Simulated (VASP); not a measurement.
# SnTeS4 (I-4) in VASP: single point with PBE

Aim: the single point of SnTeS4 with PBE.

Everything below comes from runs of VASP 6.6.1. Logs are shortened: lines on timing, memory, paths and dates and some standing lists are left out, and cuts for length are marked.

### 1 The cell of the first run

Symmetry: I-4, No. 82, tetragonal system. The conventional cell has a = 6.311 Å, b = 6.311 Å, c = 9.957 Å, α = 90.00°, β = 90.00°, γ = 90.00°. Within 3.2 Å of Sn (site symmetry -4) lie 4 S at 2.43 Å. Te (site symmetry -4) has 4 S at 2.58 Å within 3.4 Å. Within 3.2 Å of S (site symmetry 1) lie 1 Sn at 2.43 Å and 1 Te at 2.58 Å.

The cell was generated, and may not be a known phase.

### 2 Single point, PBE

File INCAR:

```
SYSTEM = SnTeS4
PREC     = Accurate       ! precision mode
ENCUT    = 500            ! plane-wave cutoff, eV
EDIFF    = 1E-6           ! SCF threshold, eV
ISMEAR   = 0              ! smearing method
SIGMA    = 0.15           ! smearing width, eV
LREAL    = .FALSE.        ! projectors in reciprocal space
LASPH    = .TRUE.         ! aspherical terms in the spheres
NELM     = 120            ! most SCF steps
ALGO     = Normal         ! electronic algorithm
ISIF     = 2              ! what is computed and relaxed
LWAVE    = .FALSE.        ! write WAVECAR
LCHARG   = .FALSE.        ! write CHGCAR
GGA      = PE             ! functional
NBANDS   = 31             ! bands
GGA_COMPAT= .FALSE.
```

File KPOINTS:

```
regular mesh
0
G
  3 3 3
  0 0 0
```

File POSCAR:

```
SnTeS4
1.0
   -3.1553087524      3.1553087524      4.9786467723
    3.1553087524     -3.1553087524      4.9786467723
    3.1553087524      3.1553087524     -4.9786467723
Sn Te S
1 1 4
Direct
    0.2500000000      0.7500000000      0.5000000000
    0.0000000000      0.0000000000      0.0000000000
    0.3563829726      0.3948542078      0.5098295077
    0.6051457922      0.1149752999      0.9615287648
    0.8850247001      0.8465534649      0.4901704923
    0.1534465351      0.6436170274      0.0384712352
```

Potentials or basis: VASP PAW PBE potentials, release 64 (Sn_d, Te, S).

Run with:

```bash
$ cat potpaw_PBE.64/Sn_d/POTCAR potpaw_PBE.64/Te/POTCAR potpaw_PBE.64/S/POTCAR > POTCAR
$ mpirun -np 1 vasp_std > vasp.out
```

OUTCAR:

```text
SYSTEM = SnTeS4
   PREC = Accurate
   ENCUT = 500
   EDIFF = 1E-6
   ISMEAR = 0
   LREAL = .FALSE.
   LASPH = .TRUE.
   NELM = 120
   ISIF = 2
   GGA = PE

 ion  position               nearest neighbor table
   1  0.250  0.750  0.500-   3 2.43   4 2.43   6 2.43   5 2.43
   2  0.000  0.000  0.000-   5 2.58   3 2.58   6 2.58   4 2.58
   3  0.356  0.395  0.510-   1 2.43   2 2.58
   4  0.605  0.115  0.962-   1 2.43   2 2.58
   5  0.885  0.847  0.490-   1 2.43   2 2.58
   6  0.153  0.644  0.038-   1 2.43   2 2.58

  LATTYP: Found a body centered tetragonal cell.
 ALAT       =     6.3106175048
 C/A-ratio  =     1.5778635826

  Lattice vectors:

 A1 = (  -3.1553087524,   3.1553087524,   4.9786467723)
 A2 = (   3.1553087524,  -3.1553087524,   4.9786467723)
 A3 = (   3.1553087524,   3.1553087524,  -4.9786467723)

Analysis of symmetry for initial positions (statically):
=====================================================================
 Subroutine PRICEL returns:
 Original cell was already a primitive cell.

 Routine SETGRP: Setting up the symmetry group for a
 body centered tetragonal supercell.

 Subroutine GETGRP returns: Found  4 space group operations
 (whereof  4 operations were pure point group operations)
 out of a pool of 16 trial point group operations.

The static configuration has the point symmetry S_4 .

Analysis of symmetry for dynamics (positions and initial velocities):
=====================================================================
 Subroutine PRICEL returns:
 Original cell was already a primitive cell.

 Routine SETGRP: Setting up the symmetry group for a
 body centered tetragonal supercell.

 Subroutine GETGRP returns: Found  4 space group operations
 (whereof  4 operations were pure point group operations)
 out of a pool of 16 trial point group operations.

The dynamic configuration has the point symmetry S_4 .

 Subroutine INISYM returns: Found  4 space group operations
 (whereof  4 operations are pure point group operations),
 and found     1 'primitive' translations

----------------------------------------------------------------------------------------

                                     Primitive cell

  volume of cell :     198.2691

  direct lattice vectors                    reciprocal lattice vectors
    -3.155308752  3.155308752  4.978646772     0.000000000  0.158463098  0.100428896
     3.155308752 -3.155308752  4.978646772     0.158463098  0.000000000  0.100428896
     3.155308752  3.155308752 -4.978646772     0.158463098  0.158463098  0.000000000

  length of vectors
     6.685721377  6.685721377  6.685721377     0.187607347  0.187607347  0.224100662

  position of ions in fractional coordinates (direct lattice)
     0.250000000  0.750000000  0.500000000
     0.000000000  0.000000000  0.000000000
     0.356382973  0.394854208  0.509829508
     0.605145792  0.114975300  0.961528765
     0.885024700  0.846553465  0.490170492
     0.153446535  0.643617027  0.038471235

  ion indices of the primitive-cell ions
   primitive index   ion index
                 1           1
                 2           2
                 3           3
                 4           4
                 5           5
                 6           6

----------------------------------------------------------------------------------------

 KPOINTS: regular mesh

Automatic generation of k-mesh.
 Grid dimensions read from file:
 generate k-points for:    3    3    3

 Generating k-lattice:

  Cartesian coordinates                     Fractional coordinates (reciprocal lattice)
     0.000000000  0.052821033  0.033476299     0.333333333 -0.000000000  0.000000000
     0.052821033  0.000000000  0.033476299    -0.000000000  0.333333333  0.000000000
     0.052821033  0.052821033  0.000000000     0.000000000  0.000000000  0.333333333

  Length of vectors
     0.062535782  0.062535782  0.074700221

  Shift w.r.t. Gamma in fractional coordinates (k-lattice)
     0.000000000  0.000000000  0.000000000

 Subroutine IBZKPT returns following result:
 ===========================================

 Found      6 irreducible k-points:

 Following reciprocal coordinates:
            Coordinates               Weight
  0.000000  0.000000  0.000000      1.000000
  0.333333  0.000000 -0.000000      8.000000
  0.333333  0.333333 -0.000000      8.000000
 -0.333333  0.333333  0.000000      4.000000
 -0.333333  0.333333  0.333333      4.000000
 -0.333333 -0.333333  0.333333      2.000000
   k-points           NKPTS =      6   k-points in BZ     NKDIM =      6   number of bands    NBANDS=     31
   number of dos      NEDOS =    301   number of ions     NIONS =      6
   total plane-waves  NPLWV = 125000
   dimension x,y,z NGX =    50 NGY =   50 NGZ =   50
   dimension x,y,z NGXF=   100 NGYF=  100 NGZF=  100
   ions per type =               1   1   4
   NGX,Y,Z   is equivalent  to a cutoff of  12.43, 12.43, 12.43 a.u.
   NGXF,Y,Z  is equivalent  to a cutoff of  24.87, 24.87, 24.87 a.u.
 SYSTEM =  SnTeS4
   PREC   = accura    normal or accurate (medium, high low for compatibility)
   ISTART =      0    job   : 0-new  1-cont  2-samecut
   ICHARG =      2    charge: 1-file 2-atom 10-const
   ISPIN  =      1    spin polarized calculation?
   LNONCOLLINEAR =      F non collinear calculations
   LSORBIT =      F    spin-orbit coupling
   LASPH  =      T    aspherical Exc in radial PAW
   ENCUT  =  500.0 eV  36.75 Ry    6.06 a.u.  12.19 12.19 12.19*2*pi/ulx,y,z
   NELM   =    120;   NELMIN=  2; NELMDL= -5     # of ELM steps
   EDIFF  = 0.1E-05   stopping-criterion for ELM
   LREAL  =      F    real-space projection
   EDIFFG = 0.1E-04   stopping-criterion for IOM
   NSW    =      0    number of steps for IOM
   IBRION =     -1    ionic relax: 0-MD 1-quasi-New 2-CG
   NFREE  =      0    steps in history (QN), initial steepest desc. (CG)
   ISIF   =      2    stress and relaxation
   ISYM   =      2    0-nonsym 1-usesym 2-fastsym
   POTIM  = 0.5000    time-step for ionic-motion
   TEBEG  =    0.0;   TEEND  =   0.0 temperature during run
   PSTRESS=    0.0 pullay stress
   NELECT =      44.0000    total number of electrons
   NUPDOWN=      -1.0000    fix difference up-down
   EMIN   =  10.00;   EMAX   =-10.00  energy-range for DOS
   EFERMI =   0.00;   METHOD = LEGACY
   ISMEAR =     0;   SIGMA  =   0.15  broadening in eV -4-tet -1-fermi 0-gaus
   EFERMI_NEDOS =   21; number of points for ismear=-14 and -15
   IALGO  =     38    algorithm
   IMIX   =      4    mixing-type and parameters
     AMIX     =   0.40;   BMIX     =  1.00
     AMIX_MAG =   1.60;   BMIX_MAG =  1.00
  volume/ion in A,a.u.               =      33.04       223.00
  Fermi-wavevector in a.u.,A,eV,Ry     =   0.991153  1.873008 13.366150  0.982384
  Thomas-Fermi vector in A             =   2.122874
   LORBIT       =      0    0 simple, 1 ext, 2 COOP (PROOUT), +10 PAW based schemes
   GGA     = PE    functional components
   LHFCALC =     F    Hartree Fock is set to
   AEXX    =    0.0000 exact exchange contribution
   IVDW    =     0    specifies the selected vdW correction
   LEPSILON=     F    determine dielectric tensor
   LRPA    =     F    only Hartree local field effects (RPA)
 non-spin polarized calculation
 Gauss-broadening in eV      SIGMA  =   0.15
  energy-cutoff  :      500.00
  volume of cell :      198.27
 maximum number of plane-waves:      5055
 NGX is ok and might be reduce to    50
   NGX = 25   NGY = 25   NGZ = 25

 number of electron      44.0000006 magnetization

 Free energy of the ion-electron system (eV)
  ---------------------------------------------------
  ext. energy  EPLUGINS =         0.00000000
  ---------------------------------------------------
  free energy    TOTEN  =       -23.11778055 eV

  energy without entropy =      -23.11778055  energy(sigma->0) =      -23.11778055

 E-fermi :   2.5592     XC(G=0):  -7.7862

 val. band max:        1.9244399292   @ k =   0.3333   0.0000  -0.0000
 cond. band min:       3.1585773414   @ k =   0.0000   0.0000   0.0000
 fundamental gap:      1.2341374122
 Fermi energy:         2.5592382315

 k-point     1 :       0.0000    0.0000    0.0000
  band No.  band energies     occupation
      1     -19.5618      2.00000
      2     -19.5485      2.00000
      3     -19.5485      2.00000
      4     -19.4677      2.00000
      5     -19.4638      2.00000
      6     -12.0128      2.00000
[... 23 lines left out ...]
     30       7.8618      0.00000
     31       8.9484      0.00000

 k-point     2 :       0.3333    0.0000   -0.0000
  band No.  band energies     occupation
      1     -19.5619      2.00000
      2     -19.5485      2.00000
      3     -19.5484      2.00000
      4     -19.4677      2.00000
      5     -19.4638      2.00000
      6     -11.8199      2.00000
[... 23 lines left out ...]
     30       8.4334      0.00000
     31       8.9674      0.00000

 k-point     3 :       0.3333    0.3333   -0.0000
  band No.  band energies     occupation
      1     -19.5619      2.00000
      2     -19.5486      2.00000
      3     -19.5483      2.00000
      4     -19.4677      2.00000
      5     -19.4637      2.00000
      6     -11.6381      2.00000
[... 23 lines left out ...]
     30       8.6427      0.00000
     31       8.8907      0.00000

 k-point     4 :      -0.3333    0.3333    0.0000
  band No.  band energies     occupation
      1     -19.5619      2.00000
      2     -19.5487      2.00000
      3     -19.5483      2.00000
      4     -19.4677      2.00000
      5     -19.4637      2.00000
      6     -11.7381      2.00000
[... 23 lines left out ...]
     30       8.4287      0.00000
     31       8.6658      0.00000

 k-point     5 :      -0.3333    0.3333    0.3333
  band No.  band energies     occupation
      1     -19.5619      2.00000
      2     -19.5484      2.00000
      3     -19.5483      2.00000
      4     -19.4677      2.00000
      5     -19.4638      2.00000
      6     -11.6399      2.00000
[... 23 lines left out ...]
     30       8.3771      0.00000
     31       8.5100      0.00000

 k-point     6 :      -0.3333   -0.3333    0.3333
  band No.  band energies     occupation
      1     -19.5618      2.00000
      2     -19.5482      2.00000
      3     -19.5482      2.00000
      4     -19.4678      2.00000
      5     -19.4639      2.00000
      6     -11.7532      2.00000
[... 23 lines left out ...]
     30       8.1040      0.00000
     31       8.3331      0.00000

------------------------ aborting loop because EDIFF is reached ----------------------------------------

  FORCE on cell =-STRESS in cart. coord.  units (eV):
  Direction    XX          YY          ZZ          XY          YZ          ZX
  --------------------------------------------------------------------------------------
  -------------------------------------------------------------------------------------
  Total        0.2550046      0.2550046     -0.0857145     -0.0000004      0.0000000      0.0000000
  in kB        2.0606469      2.0606469     -0.6926439     -0.0000036      0.0000000      0.0000000
  external PRESSURE =       1.1428833 kB  Pullay stress =       0.0000000 kB

 VOLUME and BASIS-vectors are now :
 -----------------------------------------------------------------------------
  energy-cutoff  :      500.00
  volume of cell :      198.27
      direct lattice vectors                 reciprocal lattice vectors
    -3.155308752  3.155308752  4.978646772     0.000000000  0.158463098  0.100428896
     3.155308752 -3.155308752  4.978646772     0.158463098  0.000000000  0.100428896
     3.155308752  3.155308752 -4.978646772     0.158463098  0.158463098  0.000000000

 POSITION                                       TOTAL-FORCE (eV/Angst)
 -----------------------------------------------------------------------------------
      3.15531      0.00000      2.48932        -0.000000      0.000000      0.000000
      0.00000      0.00000      0.00000        -0.000000      0.000000     -0.000000
      1.73006      1.48728      1.20188         0.021101      0.021789      0.004994
      1.48728      4.58056     -1.20188         0.021789     -0.021101     -0.004994
      1.42525      1.66803      6.18053        -0.021101     -0.021789      0.004994
      1.66803     -1.42525      3.77676        -0.021789      0.021101     -0.004994
 -----------------------------------------------------------------------------------
    total drift:                                0.000001      0.000001      0.000001

  FREE ENERGIE OF THE ION-ELECTRON SYSTEM (eV)
  ---------------------------------------------------
  free  energy   TOTEN  =       -23.1177805490 eV

  energy  without entropy=      -23.1177805481  energy(sigma->0) =      -23.11778055
```

It took 64 s on 1 thread of Intel Xeon 8481C, shared host; peak memory 0.35 GiB.

What came out:

```yaml
Free_energy: -23.1178 eV
Pressure: 0.1 GPa
Largest_force: 0.031 eV/Å
Band_gap_on_the_k_mesh: 1.23 eV (least direct gap 1.36 eV)
```

Forces in eV/Å, atoms in the order of the input:
```
Sn   0.000  0.000  0.000
Te   0.000  0.000  0.000
S    0.021  0.022  0.005
S    0.022 -0.021 -0.005
S   -0.021 -0.022  0.005
S   -0.022  0.021 -0.005
```

Stress tensor (GPa, compression positive):
```
 0.21  0.00  0.00
 0.00  0.21  0.00
 0.00  0.00 -0.07
```

Levels at points of the mesh, in eV from the valence-band top:
```
           k point  band 18  band 19  band 20  band 21  band 22  band 23  band 24  band 25  band 26  band 27
(0.00, 0.00, 0.00)    -1.65    -1.00    -1.00    -0.82    -0.24     1.23     2.16     2.35     2.35     4.46
```

Caveat: spin-orbit coupling is left out, which moves the levels of the heavy elements. A k mesh can miss the band edges.
